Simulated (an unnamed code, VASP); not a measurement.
## One calculation of Al2Cu, two programs

Contents of INCAR:

```
ALGO = Fast
EDIFF = 1E-6
EDIFFG = -0.001
ENCUT = 600
IBRION = 2
ISIF = 3
ISMEAR = -1
LASPH = T
LCHARG = F
LREAL = F
LWAVE = F
NELM = 80
NSW = 80
PREC = Accurate
SIGMA = 0.15
```

Contents of KPOINTS:

```
k-points
0
Gamma
  14 14 20
```

The input POSCAR:

```
Al2Cu
1.0
    4.0513353974      0.0000000000      0.0000000000
    0.0000000000      4.0513353974      0.0000000000
    0.0000000000      0.0000000000      2.8081721725
Al Cu
2 1
Direct
    0.5000000000      0.0000000000      0.5000000000
    0.0000000000      0.5000000000      0.5000000000
    0.0000000000      0.0000000000      0.0000000000
```

Input for the unnamed code:

```yaml
crystal:
  lattice:
    - [4.0513353974, 0.0, 0.0]
    - [0.0, 4.0513353974, 0.0]
    - [0.0, 0.0, 2.8081721725]
  atoms:
    - { symbol: Al, position: [0.5, 0.0, 0.5] }
    - { symbol: Al, position: [0.0, 0.5, 0.5] }
    - { symbol: Cu, position: [0.0, 0.0, 0.0] }
basis:
  ecutwfc: 420
kpoints:
  mp_grid: { grid: [14, 14, 20] }
hamiltonian:
  xc: lda
  pseudopotentials: { kind: paw, paw: { folder: soft_1 } }
scf:
  occupations: { method: fermi_dirac, width: 0.15 }
output:
  forces: true
  stress: true
  eigenvalues: true
relax:
  adjacent_minimum: "off"
  f_tol: 0.001
  max_steps: 60
  cell: { stress_tol: 0.01 }
```

Alike in both runs: task relaxation of cell and atoms; functional LDA; k mesh 14 × 14 × 20; occupations fermi-dirac, width 0.15 eV; no spin polarisation.

|  | VASP | unnamed code |
| --- | --- | --- |
| version | VASP 6.6.1 | unnamed code |
| potentials or method | VASP PAW LDA potentials, release 64 (Al, Cu) | scalar-relativistic, plane waves, PAW |
| plane-wave cutoff (eV) | 600 | 420 |
| valence electrons in the cell | 17 | 25 |

```tsv
	VASP	unnamed code	unnamed code less VASP
gap on the k mesh at the Fermi level, each at its own relaxed structure (eV)	none	none	-
relaxed volume (Å³/atom)	15.43	15.39	-0.044
relaxed length of the cell vector where the two differ most in proportion (Å)	4.057	4.052	-0.0046
```

The unnamed code warns that its potentials were made for another functional, while VASP's fit it. LDA's correlation is that of Perdew and Zunger in VASP and of Perdew and Wang (1992) in the unnamed code. A gap of «none» marks a metal or a gap that the smearing closes. VASP's potentials hold 17 valence electrons a cell and the unnamed code's 25, so a difference there can come from the potentials and not from the codes.

Run times:

|  | unnamed code | VASP |
| --- | --- | --- |
| wall time | 18 s | not given |
| run on | 4 threads | 1 core |
| processor | Arm Neoverse V2 | Intel Xeon 8259CL |
| launch command | `dft run input.yaml --threads 4 --pin off --max-ram 10240MiB --backend cpu --events-out ev --progress --plain --runs-dir out` | `mpirun -np 1 vasp_std > vasp.out` |

Each run was timed once on a shared host, so it is rough. The unnamed code's time covers its whole relaxation, of 4 steps. The unnamed code was a development build. These times show the scale of the cost.
